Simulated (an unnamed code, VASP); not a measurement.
## Ti16Al48O: VASP beside the unnamed code

```
CELL_PARAMETERS angstrom
7.68950 7.68950 0.00000
-7.68950 7.68950 0.00000
0.00000 0.00000 8.62372
ATOMIC_POSITIONS crystal
Ti 0.99892 0.00140 0.00072
Ti 0.00093 0.25126 0.49982
Ti 0.24891 0.00285 0.50058
Ti 0.25200 0.25448 0.99965
Ti 0.00414 0.50234 0.99965
Ti 0.99746 0.75140 0.50057
Ti 0.24999 0.50033 0.49629
Ti 0.24206 0.75823 0.99847
Ti 0.49796 0.99614 0.99965
Ti 0.50106 0.24779 0.50058
Ti 0.74904 0.99938 0.49982
Ti 0.75106 0.24926 0.00072
Ti 0.50788 0.49241 0.99846
Ti 0.49997 0.75031 0.49630
Ti 0.75251 0.49924 0.50057
Ti 0.74581 0.74830 0.99965
Al 0.99887 0.00144 0.49948
Al 0.00142 0.25177 0.00056
Al 0.24849 0.00464 0.99931
Al 0.25084 0.25076 0.49924
Al 0.12497 0.12740 0.25033
Al 0.12505 0.37539 0.74670
Al 0.37498 0.12533 0.74954
Al 0.37740 0.37028 0.25327
Al 0.12482 0.12721 0.74977
Al 0.12774 0.37808 0.24782
Al 0.37498 0.12533 0.25081
Al 0.37705 0.37507 0.74942
Al 0.00042 0.50118 0.49923
Al 0.99565 0.75182 0.99933
Al 0.25247 0.50281 0.98531
Al 0.24623 0.75408 0.50078
Al 0.11995 0.62774 0.25326
Al 0.12200 0.87830 0.74969
Al 0.37498 0.62531 0.73362
Al 0.37256 0.88038 0.25329
Al 0.12473 0.62738 0.74941
Al 0.12326 0.87705 0.25029
Al 0.37500 0.62533 0.28156
Al 0.37291 0.87558 0.74941
Al 0.49913 0.99989 0.49923
Al 0.50148 0.24598 0.99932
Al 0.74855 0.99889 0.00056
Al 0.75110 0.24921 0.49948
Al 0.62501 0.12325 0.25033
Al 0.62796 0.37234 0.74970
Al 0.87498 0.12532 0.74973
Al 0.87706 0.37530 0.25032
Al 0.62515 0.12344 0.74977
Al 0.62670 0.37360 0.25030
Al 0.87499 0.12532 0.24990
Al 0.87687 0.37516 0.74977
Al 0.50374 0.49656 0.50077
Al 0.49752 0.74786 0.98526
Al 0.75430 0.49883 0.99930
Al 0.74955 0.74947 0.49923
Al 0.63003 0.62290 0.25330
Al 0.62492 0.87526 0.74667
Al 0.87499 0.62532 0.74954
Al 0.87291 0.87535 0.25033
Al 0.62525 0.62325 0.74942
Al 0.62224 0.87258 0.24785
Al 0.87499 0.62532 0.25082
Al 0.87310 0.87549 0.74976
O 0.37508 0.62541 0.06883
```

Alike in both runs: task single point; functional PBE; k mesh 3 × 3 × 4; occupations methfessel-paxton of order 1, width 0.1 eV; no spin polarisation.

|  | VASP | unnamed code |
| --- | --- | --- |
| version | VASP 6.6.1 | unnamed code |
| potentials or method | VASP PAW PBE potentials, release 64 (Ti_sv, Al, O) | plane-wave PAW DFT |
| plane-wave cutoff (eV) | 520 | 420 |
| valence electrons in the cell | 342 | 342 |

```tsv
	VASP	unnamed code	unnamed code less VASP
rms of the force components (eV/Å)	0.022	0.022	-0.0008
```

The unnamed code's warnings: structure snapped to symmetry.

Cost of the runs:

|  | VASP | unnamed code |
| --- | --- | --- |
| wall time | not given | 62 s |
| run on | 1 MPI rank | 8 threads |
| processor | AMD EPYC 7R13 (Zen 3) | Intel Xeon Platinum 8488C (Sapphire Rapids) |
| GPUs | 1 NVIDIA H100 GPU | none |
| launch command | `mpirun -np 1 vasp_std > vasp.out` | `dft run input.yaml --threads 8 --pin off --max-ram 19783MiB --backend cpu --events-out ev --progress --plain --runs-dir out` |

Each time is that of a single run on a shared host, so it is rough. A time includes anything else that the run computed. The unnamed code was a development build.
